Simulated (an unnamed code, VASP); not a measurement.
AlGa3Sb4 in VASP and in the unnamed code

File INCAR:

```
SYSTEM = AlGa3Sb4
PREC = Accurate
ENCUT = 500
EDIFF = 1E-7
ISMEAR = 0
SIGMA = 0.2
LREAL = .FALSE.
LASPH = .TRUE.
NELM = 120
ALGO = Normal
ISIF = 3
LWAVE = .FALSE.
LCHARG = .FALSE.
GGA = PE
IBRION = 2
NSW = 80
EDIFFG = -0.025
GGA_COMPAT = .FALSE.
NELMIN = 4
```

Contents of KPOINTS:

```
regular mesh
0
G
  6 6 2
  0 0 0
```

Contents of POSCAR:

```
AlGa3Sb4
1.0
    4.4266310409      0.0003314386      0.0454950671
    0.0003314386      4.4151291154      0.0307738129
    0.1284844240      0.0869095458     12.4759842427
Al Ga Sb
1 3 4
Direct
    0.0469196931      0.0047161367      0.4990244011
   -0.0094762758     -0.0044228523     -0.0041368356
    0.4893675179      0.4854425567      0.2511736447
    0.4951132301      0.5354296599      0.7584262679
    0.4935110752      0.0173579814      0.1217692304
   -0.0460884136      0.4708249440      0.3712277715
    0.5639452491      0.0394775971      0.6275501909
   -0.0332920760      0.4511739767      0.8749653292
```

Input for the unnamed code:

```yaml
crystal:
  lattice:
    - [4.4266310409, 0.0003314386, 0.0454950671]
    - [0.0003314386, 4.4151291154, 0.0307738129]
    - [0.128484424, 0.0869095458, 12.4759842427]
  atoms:
    - { symbol: Al, position: [0.0469196931, 0.0047161367, 0.4990244011] }
    - { symbol: Ga, position: [-0.0094762758, -0.0044228523, -0.0041368356] }
    - { symbol: Ga, position: [0.4893675179, 0.4854425567, 0.2511736447] }
    - { symbol: Ga, position: [0.4951132301, 0.5354296599, 0.7584262679] }
    - { symbol: Sb, position: [0.4935110752, 0.0173579814, 0.1217692304] }
    - { symbol: Sb, position: [-0.0460884136, 0.470824944, 0.3712277715] }
    - { symbol: Sb, position: [0.5639452491, 0.0394775971, 0.6275501909] }
    - { symbol: Sb, position: [-0.033292076, 0.4511739767, 0.8749653292] }
basis:
  ecutwfc: 420
kpoints:
  mp_grid: { grid: [6, 6, 2] }
hamiltonian:
  xc: pbe
scf:
  occupations: { method: gaussian, width: 0.2 }
  lower_state_search: "off"
output:
  forces: true
  stress: true
  eigenvalues: true
relax:
  adjacent_minimum: "off"
  f_tol: 0.025
  max_steps: 60
  cell: { stress_tol: 0.25 }
```

Change from the starting cell: cell x1, atoms moved at random (sigma 0.1 Å) and cell strained at random (1.5 %), then relaxed without symmetry.

Alike in both runs: task relaxation of cell and atoms; functional PBE; k mesh 6 × 6 × 2; occupations gaussian, width 0.2 eV; no spin polarisation.

|  | VASP | unnamed code |
| --- | --- | --- |
| version | VASP 6.6.1 | unnamed code |
| potentials or method | VASP PAW PBE potentials, release 64 (Al, Ga_d, Sb) | scalar-relativistic, plane waves, PAW |
| plane-wave cutoff (eV) | 500 | 420 |
| valence electrons in the cell | 62 | 102 |

```csv
,VASP,unnamed code,unnamed code less VASP
"gap on the k mesh at the Fermi level, each at its own relaxed structure (eV)",none,none,-
relaxed volume (Å³/atom),30.13,30.06,-0.062
relaxed length of the cell vector where the two differ most in proportion (Å),4.407,4.403,-0.0039
```

A gap of «none» marks a metal or a gap that the smearing closes. VASP's potentials hold 62 valence electrons a cell and the unnamed code's 102, so a difference there can come from the potentials and not from the codes.

Neither program's run includes spin-orbit coupling.

Run times:

|  | VASP | unnamed code |
| --- | --- | --- |
| wall time | not given | 45 s |
| run on | 1 core | 4 threads |
| processor | Intel Xeon Platinum 8375C (Ice Lake) | Intel Xeon 6975P-C (Granite Rapids) |
| launch command | `mpirun -np 1 vasp_std > vasp.out` | `dft run input.yaml --threads 4 --pin off --max-ram 8192MiB --backend cpu --events-out ev --progress --plain --runs-dir out` |

Each time is that of a single run on a shared host, so it is rough. The unnamed code's time covers its whole relaxation, of 5 steps. The unnamed code was a development build.
